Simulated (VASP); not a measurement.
# Li3H2 in VASP: a series of runs

Runs on Li3H2. Level: LDA. Tasks: single point.

Program: VASP 6.6.1. These are calculated values, not measurements. Logs are shortened: lines on timing, memory, paths and dates and some standing lists are left out, and cuts for length are marked.

## (1) The cell of the first run

The cell holds a slab with vacuum, 5 atoms: a = 2.880 Å, b = 2.880 Å, c = 22.528 Å, α = 90.00°, β = 90.00°, γ = 60.00°.

## (2) Single point, LDA

INCAR

```
PREC = Accurate
ENCUT = 650
EDIFF = 1E-6
ISMEAR = 0
SIGMA = 0.1
LREAL = False
LASPH = True
NELM = 120
ALGO = Normal
ISIF = 2
LWAVE = False
LCHARG = False
LDIPOL = True
IDIPOL = 3
DIPOL = 0.5 0.5 0.488
NBANDS = 14
GGA_COMPAT = False
NELMDL = -8
```

KPOINTS

```
Automatic mesh
0
Gamma
  6 6 1
```

POSCAR

```
Li3H2
1.0
    2.8803994732      0.0000000000      0.0000000000
    1.4401997366      2.4944991168      0.0000000000
    0.0000000000      0.0000000000     22.5277544823
Li H
3 2
Direct
    0.0000000000      0.0000000000      0.3750928663
    0.6666666667      0.6666666667      0.4794901476
    1.0000000000      1.0000000000      0.6249071337
    0.3333333333      0.3333333333      0.4272915069
    1.0000000000      1.0000000000      0.5316887882
```

Potentials or basis: VASP PAW LDA potentials, release 64 (Li_sv, H).

Launch:

```
cat potpaw_LDA.64/Li_sv/POTCAR potpaw_LDA.64/H/POTCAR > POTCAR
mpirun -np 1 vasp_std > vasp.out
```

OUTCAR:

```text
PREC = Accurate
   ENCUT = 650
   EDIFF = 1E-6
   ISMEAR = 0
   LREAL = False
   LASPH = True
   NELM = 120
   ISIF = 2
   NELMDL = -8

 ion  position               nearest neighbor table
   1  0.000  0.000  0.375-
   2  0.667  0.667  0.479-
   3  0.000  0.000  0.625-
   4  0.333  0.333  0.427-
   5  0.000  0.000  0.532-

  LATTYP: Found a hexagonal cell.
 ALAT       =     2.8803994732
 C/A-ratio  =     7.8210521465

  Lattice vectors:

 A1 = (  -1.4401997366,  -2.4944991168,   0.0000000000)
 A2 = (   2.8803994732,   0.0000000000,   0.0000000000)
 A3 = (   0.0000000000,   0.0000000000,  22.5277544823)

Analysis of symmetry for initial positions (statically):
=====================================================================
 Subroutine PRICEL returns:
 Original cell was already a primitive cell.

 Routine SETGRP: Setting up the symmetry group for a
 hexagonal supercell.

 Subroutine GETGRP returns: Found  6 space group operations
 (whereof  6 operations were pure point group operations)
 out of a pool of 24 trial point group operations.

The static configuration has the point symmetry C_3v.

Analysis of symmetry for dynamics (positions and initial velocities):
=====================================================================
 Subroutine PRICEL returns:
 Original cell was already a primitive cell.

 Routine SETGRP: Setting up the symmetry group for a
 hexagonal supercell.

 Subroutine GETGRP returns: Found  6 space group operations
 (whereof  6 operations were pure point group operations)
 out of a pool of 24 trial point group operations.

The dynamic configuration has the point symmetry C_3v.

 Subroutine INISYM returns: Found  6 space group operations
 (whereof  6 operations are pure point group operations),
 and found     1 'primitive' translations

----------------------------------------------------------------------------------------

                                     Primitive cell

  volume of cell :     161.8654

  direct lattice vectors                    reciprocal lattice vectors
     2.880399473  0.000000000  0.000000000     0.347174067 -0.200441041  0.000000000
     1.440199737  2.494499117  0.000000000     0.000000000  0.400882082  0.000000000
     0.000000000  0.000000000 22.527754482     0.000000000  0.000000000  0.044389688

  length of vectors
     2.880399473  2.880399473 22.527754482     0.400882082  0.400882082  0.044389688

  position of ions in fractional coordinates (direct lattice)
     0.000000000  0.000000000  0.375092866
     0.666666667  0.666666667  0.479490148
     0.000000000  0.000000000  0.624907134
     0.333333333  0.333333333  0.427291507
     0.000000000  0.000000000  0.531688788

  ion indices of the primitive-cell ions
   primitive index   ion index
                 1           1
                 2           2
                 3           3
                 4           4
                 5           5

----------------------------------------------------------------------------------------

 KPOINTS: Automatic mesh

Automatic generation of k-mesh.
 Grid dimensions read from file:
 generate k-points for:    6    6    1

 Generating k-lattice:

  Cartesian coordinates                     Fractional coordinates (reciprocal lattice)
     0.057862345 -0.033406840  0.000000000     0.166666667 -0.000000000  0.000000000
     0.000000000  0.066813680  0.000000000     0.000000000  0.166666667  0.000000000
     0.000000000  0.000000000  0.044389688     0.000000000  0.000000000  1.000000000

  Length of vectors
     0.066813680  0.066813680  0.044389688

  Shift w.r.t. Gamma in fractional coordinates (k-lattice)
     0.000000000  0.000000000  0.000000000

 Subroutine IBZKPT returns following result:
 ===========================================

 Found      7 irreducible k-points:

 Following reciprocal coordinates:
            Coordinates               Weight
  0.000000  0.000000  0.000000      1.000000
  0.166667 -0.000000  0.000000      6.000000
  0.333333 -0.000000  0.000000      6.000000
  0.500000 -0.000000  0.000000      3.000000
  0.333333  0.166667  0.000000      6.000000
  0.500000  0.166667  0.000000     12.000000
 -0.333333  0.333333  0.000000      2.000000
   k-points           NKPTS =      7   k-points in BZ     NKDIM =      7   number of bands    NBANDS=     14
   number of dos      NEDOS =    301   number of ions     NIONS =      5
   total plane-waves  NPLWV = 110592
   dimension x,y,z NGX =    24 NGY =   24 NGZ =  192
   dimension x,y,z NGXF=    48 NGYF=   48 NGZF=  384
   ions per type =               3   2
   NGX,Y,Z   is equivalent  to a cutoff of  13.85, 13.85, 14.17 a.u.
   NGXF,Y,Z  is equivalent  to a cutoff of  27.70, 27.70, 28.34 a.u.
 SYSTEM =  unknown system
   PREC   = accura    normal or accurate (medium, high low for compatibility)
   ISTART =      0    job   : 0-new  1-cont  2-samecut
   ICHARG =      2    charge: 1-file 2-atom 10-const
   ISPIN  =      1    spin polarized calculation?
   LNONCOLLINEAR =      F non collinear calculations
   LSORBIT =      F    spin-orbit coupling
   LASPH  =      T    aspherical Exc in radial PAW
   ENCUT  =  650.0 eV  47.77 Ry    6.91 a.u.   5.99  5.99 46.83*2*pi/ulx,y,z
   NELM   =    120;   NELMIN=  2; NELMDL= -8     # of ELM steps
   EDIFF  = 0.1E-05   stopping-criterion for ELM
   LREAL  =      F    real-space projection
   EDIFFG = 0.1E-04   stopping-criterion for IOM
   NSW    =      0    number of steps for IOM
   IBRION =     -1    ionic relax: 0-MD 1-quasi-New 2-CG
   NFREE  =      0    steps in history (QN), initial steepest desc. (CG)
   ISIF   =      2    stress and relaxation
   ISYM   =      2    0-nonsym 1-usesym 2-fastsym
   POTIM  = 0.5000    time-step for ionic-motion
   TEBEG  =    0.0;   TEEND  =   0.0 temperature during run
   PSTRESS=    0.0 pullay stress
   NELECT =      11.0000    total number of electrons
   NUPDOWN=      -1.0000    fix difference up-down
   EMIN   =  10.00;   EMAX   =-10.00  energy-range for DOS
   EFERMI =   0.00;   METHOD = LEGACY
   ISMEAR =     0;   SIGMA  =   0.10  broadening in eV -4-tet -1-fermi 0-gaus
   EFERMI_NEDOS =   21; number of points for ismear=-14 and -15
   IALGO  =     38    algorithm
   IMIX   =      4    mixing-type and parameters
     AMIX     =   0.40;   BMIX     =  1.00
     AMIX_MAG =   1.60;   BMIX_MAG =  1.00
  volume/ion in A,a.u.               =      32.37       218.46
  Fermi-wavevector in a.u.,A,eV,Ry     =   0.668069  1.262467  6.072493  0.446316
  Thomas-Fermi vector in A             =   1.742868
   LORBIT       =      0    0 simple, 1 ext, 2 COOP (PROOUT), +10 PAW based schemes
   GGA     = CA    functional components
   LHFCALC =     F    Hartree Fock is set to
   AEXX    =    0.0000 exact exchange contribution
   IVDW    =     0    specifies the selected vdW correction
   LEPSILON=     F    determine dielectric tensor
   LRPA    =     F    only Hartree local field effects (RPA)
 non-spin polarized calculation
 Gauss-broadening in eV      SIGMA  =   0.10
  energy-cutoff  :      650.00
  volume of cell :      161.87
 maximum number of plane-waves:      6150
   NGX = 11   NGY = 11   NGZ = 93

 dipolmoment           0.000000      0.000000      0.000014 electrons x Angstroem

 number of electron      10.9999998 magnetization

 dipolmoment           0.000000      0.000000     -0.003722 electrons x Angstroem

 Free energy of the ion-electron system (eV)
  ---------------------------------------------------
  ext. energy  EPLUGINS =         0.00000000
  ---------------------------------------------------
  free energy    TOTEN  =       -13.38047211 eV

  energy without entropy =      -13.36965750  energy(sigma->0) =      -13.37506481

 E-fermi :  -2.3718     XC(G=0):  -3.6497

 val. band max:       -2.4160682579   @ k =   0.3333   0.1667   0.0000
 cond. band min:      -2.0926663650   @ k =   0.3333  -0.0000   0.0000
 fundamental gap:      0.3234018929
 Fermi energy:        -2.3718460203

 k-point     1 :       0.0000    0.0000    0.0000
  band No.  band energies     occupation
      1     -48.5701      2.00000
      2     -48.3367      2.00000
      3     -46.8607      2.00000
      4      -8.7505      2.00000
      5      -6.7352      2.00000
      6      -3.7279      2.00000
      7      -3.0358      2.00000
      8      -0.0524      0.00000
      9       1.3367      0.00000
     10       1.7756      0.00000
     11       2.7622      0.00000
     12       3.2293      0.00000
     13       4.9790      0.00000
     14       5.3357      0.00000

 k-point     2 :       0.1667   -0.0000    0.0000
  band No.  band energies     occupation
      1     -48.5638      2.00000
      2     -48.3300      2.00000
      3     -46.8537      2.00000
      4      -8.3036      2.00000
      5      -6.2204      2.00000
      6      -3.2701      2.00000
      7      -2.4775      1.86497
      8       0.4404      0.00000
      9       1.8975      0.00000
     10       2.4204      0.00000
     11       3.3993      0.00000
     12       3.7359      0.00000
     13       5.4626      0.00000
     14       5.8426      0.00000
[... 54 lines left out ...]
      1     -48.5447      2.00000
      2     -48.3099      2.00000
      3     -46.8326      2.00000
      4      -6.0775      2.00000
      5      -3.8130      2.00000
      6      -1.1875      0.00000
      7      -0.2789      0.00000
      8       1.4151      0.00000
      9       2.4414      0.00000
     10       3.1240      0.00000
     11       3.6652      0.00000
     12       4.3392      0.00000
     13       5.1013      0.00000
     14       6.2238      0.00000

 k-point     7 :      -0.3333    0.3333    0.0000
  band No.  band energies     occupation
      1     -48.5416      2.00000
      2     -48.3065      2.00000
      3     -46.8291      2.00000
      4      -5.2998      2.00000
      5      -3.3438      2.00000
      6      -0.1842      0.00000
      7       0.5411      0.00000
      8       0.5702      0.00000
      9       1.8044      0.00000
     10       1.9592      0.00000
     11       4.7050      0.00000
     12       4.9648      0.00000
     13       5.0103      0.00000
     14       5.4344      0.00000

------------------------ aborting loop because EDIFF is reached ----------------------------------------

 vacuum level on the upper side and lower side of the slab       (xc-potential included)        -0.191        -0.101

  FORCE on cell =-STRESS in cart. coord.  units (eV):
  Direction    XX          YY          ZZ          XY          YZ          ZX
  --------------------------------------------------------------------------------------
  -------------------------------------------------------------------------------------
  Total       -0.0541609     -0.0541609     -3.2267372      0.0000000     -0.0000000     -0.0000000
  in kB       -0.5360960     -0.5360960    -31.9389174      0.0000000     -0.0000000     -0.0000000
  external PRESSURE =     -11.0037032 kB  Pullay stress =       0.0000000 kB

 VOLUME and BASIS-vectors are now :
 -----------------------------------------------------------------------------
  energy-cutoff  :      650.00
  volume of cell :      161.87
      direct lattice vectors                 reciprocal lattice vectors
     2.880399473  0.000000000  0.000000000     0.347174067 -0.200441041  0.000000000
     1.440199737  2.494499117  0.000000000     0.000000000  0.400882082  0.000000000
     0.000000000  0.000000000 22.527754482     0.000000000  0.000000000  0.044389688

 POSITION                                       TOTAL-FORCE (eV/Angst)
 -----------------------------------------------------------------------------------
      0.00000      0.00000      8.45000        -0.000000     -0.000000      0.545620
      2.88040      1.66300     10.80184        -0.000000      0.000000      0.985135
      0.00000      0.00000     14.07775         0.000000     -0.000000     -0.765255
      1.44020      0.83150      9.62592         0.000000     -0.000000     -0.654225
      0.00000      0.00000     11.97775         0.000000     -0.000000     -0.111276
 -----------------------------------------------------------------------------------
    total drift:                               -0.000000     -0.000000     -0.000070

  FREE ENERGIE OF THE ION-ELECTRON SYSTEM (eV)
  ---------------------------------------------------
  free  energy   TOTEN  =       -13.3804721122 eV

  energy  without entropy=      -13.3696575050  energy(sigma->0) =      -13.37506481

 vacuum level on the upper side and lower side of the slab         1.807         1.902
```

Run time: 44 s. Hardware: 1 thread of Intel Xeon 8481C, shared host; peak memory 0.24 GiB.

Results:

| Item | Value |
| --- | --- |
| Free energy | -13.3805 eV |
| Largest force | 0.985 eV/Å |
| Band gap on the k mesh | zero (an odd number of electrons rules out a gap without spin polarisation) |

Forces in eV/Å, atoms in the order of the input:
```
Li   0.000  0.000  0.546
Li   0.000  0.000  0.985
Li   0.000  0.000 -0.765
H    0.000  0.000 -0.654
H    0.000  0.000 -0.111
```

Caveat: the k points lie up to 0.42 Å⁻¹ apart, too coarse for converged energies and pressures of a metal.

(Continued in part 2 of 2.)

The gap in the log of VASP goes by the Fermi energy; the results here count the filled bands.